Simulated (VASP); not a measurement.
# CdS in VASP: further runs

Aim: see how the results for CdS move with the level of theory and the settings. Levels: RPBE+D3(BJ), RPBE+D4, revPBE+D3(BJ), revPBE+D4. Tasks: single point.

Everything below comes from runs of VASP 6.6.1. Logs are shortened: lines on timing, memory, paths and dates and some standing lists are left out, and cuts for length are marked.

### 1 The cell of the first run

Symmetry: P-6m2, No. 187, hexagonal system. Conventional cell: a = 3.529 Å, b = 3.529 Å, c = 3.318 Å, α = 90.00°, β = 90.00°, γ = 120.00°. Cd (site symmetry -6m2) has 6 S at 2.63 Å and 2 Cd at 3.32 Å within 3.5 Å. Within 3.5 Å of S (site symmetry -6m2) lie 6 Cd at 2.63 Å and 2 S at 3.32 Å.

### 2 Single point, RPBE+D3(BJ)

File INCAR:

```
SYSTEM = CdS
PREC = Accurate
ENCUT = 520
EDIFF = 1E-6
ISMEAR = -1
SIGMA = 0.05
LREAL = .False.
LASPH = .True.
NELM = 100
ALGO = Normal
ISIF = 2
LWAVE = .False.
LCHARG = .True.
GGA = RP
IVDW = 12
LELF = .True.
LVHAR = .True.
NBANDS = 16
```

File KPOINTS:

```
Automatic mesh
0
Gamma
  7 7 5
  0 0 0
```

File POSCAR:

```
CdS
1.0
    3.5291999749      0.0000000000      0.0000000000
   -1.7645999875      3.0563768333      0.0000000000
    0.0000000000      0.0000000000      3.3178976375
Cd S
1 1
Direct
    0.0000000000      0.0000000000      0.6885000165
    0.6666666667      0.3333333333      0.1884999835
```

Potentials or basis: VASP PAW PBE potentials, release 64 (Cd, S).

Started as:

```console
$ cat potpaw_PBE.64/Cd/POTCAR potpaw_PBE.64/S/POTCAR > POTCAR
$ mpirun -np 1 vasp_std > vasp.out
```

OUTCAR:

```text
SYSTEM = CdS
   PREC = Accurate
   ENCUT = 520
   EDIFF = 1E-6
   ISMEAR = -1
   LREAL = .False.
   LASPH = .True.
   NELM = 100
   ISIF = 2
   GGA = RP
   IVDW = 12
 IVDW          = 12

 ion  position               nearest neighbor table
   1  0.000  0.000  0.689-   2 2.63   2 2.63   2 2.63   2 2.63   2 2.63   2 2.63
   2  0.667  0.333  0.188-   1 2.63   1 2.63   1 2.63   1 2.63   1 2.63   1 2.63

  LATTYP: Found a hexagonal cell.
 ALAT       =     3.5291999749
 C/A-ratio  =     0.9401274116

  Lattice vectors:

 A1 = (   3.5291999749,   0.0000000000,   0.0000000000)
 A2 = (  -1.7645999875,   3.0563768333,   0.0000000000)
 A3 = (   0.0000000000,   0.0000000000,   3.3178976375)

Analysis of symmetry for initial positions (statically):
=====================================================================
 Subroutine PRICEL returns:
 Original cell was already a primitive cell.

 Routine SETGRP: Setting up the symmetry group for a
 hexagonal supercell.

 Subroutine GETGRP returns: Found 12 space group operations
 (whereof  6 operations were pure point group operations)
 out of a pool of 24 trial point group operations.

The static configuration has the point symmetry C_3v.
 The point group associated with its full space group is D_3h.

Analysis of symmetry for dynamics (positions and initial velocities):
=====================================================================
 Subroutine PRICEL returns:
 Original cell was already a primitive cell.

 Routine SETGRP: Setting up the symmetry group for a
 hexagonal supercell.

 Subroutine GETGRP returns: Found 12 space group operations
 (whereof  6 operations were pure point group operations)
 out of a pool of 24 trial point group operations.

The dynamic configuration has the point symmetry C_3v.
 The point group associated with its full space group is D_3h.

 Subroutine INISYM returns: Found 12 space group operations
 (whereof  6 operations are pure point group operations),
 and found     1 'primitive' translations

----------------------------------------------------------------------------------------

                                     Primitive cell

  volume of cell :      35.7887

  direct lattice vectors                    reciprocal lattice vectors
     3.529199975  0.000000000  0.000000000     0.283350336  0.163592393  0.000000000
    -1.764599988  3.056376833  0.000000000     0.000000000  0.327184786  0.000000000
     0.000000000  0.000000000  3.317897638     0.000000000  0.000000000  0.301395676

  length of vectors
     3.529199975  3.529199975  3.317897638     0.327184786  0.327184786  0.301395676

[... 80 lines left out ...]
   LREAL  =      F    real-space projection
   EDIFFG = 0.1E-04   stopping-criterion for IOM
   NSW    =      0    number of steps for IOM
   IBRION =     -1    ionic relax: 0-MD 1-quasi-New 2-CG
   NFREE  =      0    steps in history (QN), initial steepest desc. (CG)
   ISIF   =      2    stress and relaxation
   ISYM   =      2    0-nonsym 1-usesym 2-fastsym
   POTIM  = 0.5000    time-step for ionic-motion
   TEBEG  =    0.0;   TEEND  =   0.0 temperature during run
   PSTRESS=    0.0 pullay stress
   NELECT =      18.0000    total number of electrons
   NUPDOWN=      -1.0000    fix difference up-down
   EMIN   =  10.00;   EMAX   =-10.00  energy-range for DOS
   EFERMI =   0.00;   METHOD = LEGACY
   ISMEAR =    -1;   SIGMA  =   0.05  broadening in eV -4-tet -1-fermi 0-gaus
   EFERMI_NEDOS =   21; number of points for ismear=-14 and -15
   IALGO  =     38    algorithm
   IMIX   =      4    mixing-type and parameters
     AMIX     =   0.40;   BMIX     =  1.00
     AMIX_MAG =   1.60;   BMIX_MAG =  1.00
  volume/ion in A,a.u.               =      17.89       120.76
  Fermi-wavevector in a.u.,A,eV,Ry     =   1.301918  2.460268 23.061744  1.694990
  Thomas-Fermi vector in A             =   2.433020
   LORBIT       =      0    0 simple, 1 ext, 2 COOP (PROOUT), +10 PAW based schemes
   GGA     = RP    functional components
   LHFCALC =     F    Hartree Fock is set to
   AEXX    =    0.0000 exact exchange contribution
   IVDW    =    12    specifies the selected vdW correction
   LEPSILON=     F    determine dielectric tensor
   LRPA    =     F    only Hartree local field effects (RPA)
 non-spin polarized calculation
  energy-cutoff  :      520.00
  volume of cell :       35.79
 maximum number of plane-waves:       984
 NGX is ok and might be reduce to    28
   NGX = 13   NGY = 13   NGZ = 13

 number of electron      17.9999998 magnetization

 Free energy of the ion-electron system (eV)
  ---------------------------------------------------
  ext. energy  EPLUGINS =         0.00000000
  ---------------------------------------------------
  free energy    TOTEN  =        -4.29869201 eV

  energy without entropy =       -4.29778142  energy(sigma->0) =       -4.29823672

 E-fermi :   5.1084     XC(G=0): -10.9310

 val. band max:        4.9351521772   @ k =   0.2857   0.2857   0.0000
 cond. band min:       5.3095346028   @ k =   0.4286   0.1429   0.4000
 fundamental gap:      0.3743824256
 Fermi energy:         5.1084266351

 k-point     1 :       0.0000    0.0000    0.0000
  band No.  band energies     occupation
      1      -9.3538      2.00000
      2      -3.9986      2.00000
      3      -3.8650      2.00000
      4      -3.8650      2.00000
      5      -3.3472      2.00000
      6      -3.3472      2.00000
[... 433 lines left out ...]
      3      -3.9807      2.00000
      4      -3.4959      2.00000
      5      -3.1913      2.00000
      6      -2.5236      2.00000
[... 8 lines left out ...]
     15      19.6029      0.00000
     16      20.9018      0.00000

------------------------ aborting loop because EDIFF is reached ----------------------------------------

 Edisp (eV)   -3.65101

 E8    (eV) :    -2.2113

  FORCE on cell =-STRESS in cart. coord.  units (eV):
  Direction    XX          YY          ZZ          XY          YZ          ZX
  --------------------------------------------------------------------------------------
  -------------------------------------------------------------------------------------
  Total       0.15917     0.15917     0.20429    -0.00000    -0.00000     0.00000
  in kB       7.12552     7.12552     9.14546    -0.00000    -0.00000     0.00000
  external pressure =        7.80 kB  Pullay stress =        0.00 kB

 VOLUME and BASIS-vectors are now :
 -----------------------------------------------------------------------------
  energy-cutoff  :      520.00
  volume of cell :       35.79
      direct lattice vectors                 reciprocal lattice vectors
     3.529199975  0.000000000  0.000000000     0.283350336  0.163592393  0.000000000
    -1.764599988  3.056376833  0.000000000     0.000000000  0.327184786  0.000000000
     0.000000000  0.000000000  3.317897638     0.000000000  0.000000000  0.301395676

 POSITION                                       TOTAL-FORCE (eV/Angst)
 -----------------------------------------------------------------------------------
      0.00000      0.00000      2.28437         0.000000     -0.000000      0.000000
      1.76460      1.01879      0.62542        -0.000000      0.000000     -0.000000
 -----------------------------------------------------------------------------------
    total drift:                                0.000000     -0.000000      0.000041

  FREE ENERGIE OF THE ION-ELECTRON SYSTEM (eV)
  ---------------------------------------------------
  free  energy   TOTEN  =        -7.9496982065 eV

  energy  without entropy=       -7.9487876106  energy(sigma->0) =       -7.94924291
```

OSZICAR:

```text
N       E                     dE             d eps       ncg     rms          rms(c)
DAV:   1     0.110154026100E+03    0.11015E+03   -0.94007E+03   768   0.109E+03
DAV:   2    -0.134791515133E+01   -0.11150E+03   -0.10443E+03   936   0.265E+02
DAV:   3    -0.497665562730E+01   -0.36287E+01   -0.36244E+01   936   0.493E+01
DAV:   4    -0.499241794783E+01   -0.15762E-01   -0.15761E-01   992   0.331E+00
DAV:   5    -0.499255398892E+01   -0.13604E-03   -0.13604E-03   952   0.293E-01    0.111E+01
DAV:   6    -0.434614073868E+01    0.64641E+00   -0.79213E-01  1048   0.134E+01    0.888E+00
DAV:   7    -0.429892240818E+01    0.47218E-01   -0.27766E-01   968   0.407E+00    0.401E+00
DAV:   8    -0.429899906294E+01   -0.76655E-04   -0.36215E-02   896   0.253E+00    0.635E-01
DAV:   9    -0.429869097202E+01    0.30809E-03   -0.39181E-03   960   0.102E+00    0.621E-02
DAV:  10    -0.429865359015E+01    0.37382E-04   -0.40506E-04   976   0.311E-01    0.511E-02
DAV:  11    -0.429869173517E+01   -0.38145E-04   -0.79747E-05   880   0.895E-02    0.166E-02
DAV:  12    -0.429869138601E+01    0.34917E-06   -0.14232E-05   992   0.597E-02    0.125E-02
DAV:  13    -0.429869201333E+01   -0.62732E-06   -0.32574E-06   952   0.239E-02
   1 F= -.79496982E+01 E0= -.79492429E+01  d E =-.910596E-03
```

Wall time 13 s (1 thread of Intel Xeon Platinum 8488C (Sapphire Rapids), shared host); peak memory 0.17 GiB.

What came out:

| Item | Value |
| --- | --- |
| Free energy | -7.9497 eV |
| Pressure | 0.8 GPa |
| Band gap on the k mesh | 0.37 eV, indirect (least direct gap 1.14 eV) |
| Dispersion energy per atom | -1.826 eV |

Stress tensor (GPa, compression positive):
```
0.71 0.00 0.00
0.00 0.71 0.00
0.00 0.00 0.91
```

Caveat: the PAW data sets were made with another functional, which shifts forces and pressure a little. A k mesh can miss the band edges.

### 3 Single point, RPBE+D4

This run uses another cell than the first one, of 20.40 Å³/atom, 1.140 times its volume.

File INCAR:

```
PREC = Accurate ; ENCUT = 520
EDIFF = 1E-6 ; ISMEAR = -1
SIGMA = 0.05 ; LREAL = False
LASPH = True ; NELM = 80
ALGO = Normal ; ISIF = 2
LWAVE = False ; LCHARG = False
GGA = RP ; IVDW = 13
NBANDS = 16
```

File KPOINTS:

```
Automatic mesh
0
Gamma
  7 7 5
```

File POSCAR:

```
CdS
1.0
    3.7071793336      0.0000000000      0.0000000000
   -1.8535896668      3.2105114793      0.0000000000
    0.0000000000      0.0000000000      3.4287894732
Cd S
1 1
Direct
    0.0000000000      0.0000000000      0.6884919109
    0.6666666667      0.3333333333      0.1885080891
```

Potentials or basis: VASP PAW PBE potentials, release 64 (Cd, S).

Started as:

```console
$ cat potpaw_PBE.64/Cd/POTCAR potpaw_PBE.64/S/POTCAR > POTCAR
$ mpirun -np 1 vasp_std > vasp.out
```

Run time: 15 s. Hardware: 1 thread of Intel Xeon Platinum 8488C (Sapphire Rapids), shared host; peak memory 0.16 GiB.

The run converged. Its results:

```
Free energy                : -6.2808 eV
Pressure                   : 0.4 GPa
Dispersion energy per atom : -0.782 eV
```

Stress tensor (GPa, compression positive):
```
0.37 0.00 0.00
0.00 0.37 0.00
0.00 0.00 0.46
```

Levels at points of the mesh, in eV from the Fermi level:
| k point | band 6 | band 7 | band 8 | band 9 | band 10 | band 11 | band 12 | band 13 |
| --- | --- | --- | --- | --- | --- | --- | --- | --- |
| (0.00, 0.00, 0.00) | -8.16 | -1.49 | -0.83 | -0.83 | -0.05 | 6.60 | 6.69 | 6.69 |

Caveat: the k points lie up to 0.37 Å⁻¹ apart; the PAW data sets were made with another functional, which shifts forces and pressure a little; pairwise dispersion overbinds metals, which lowers pressure and volume.

(Part 1 of 2 ends here.)
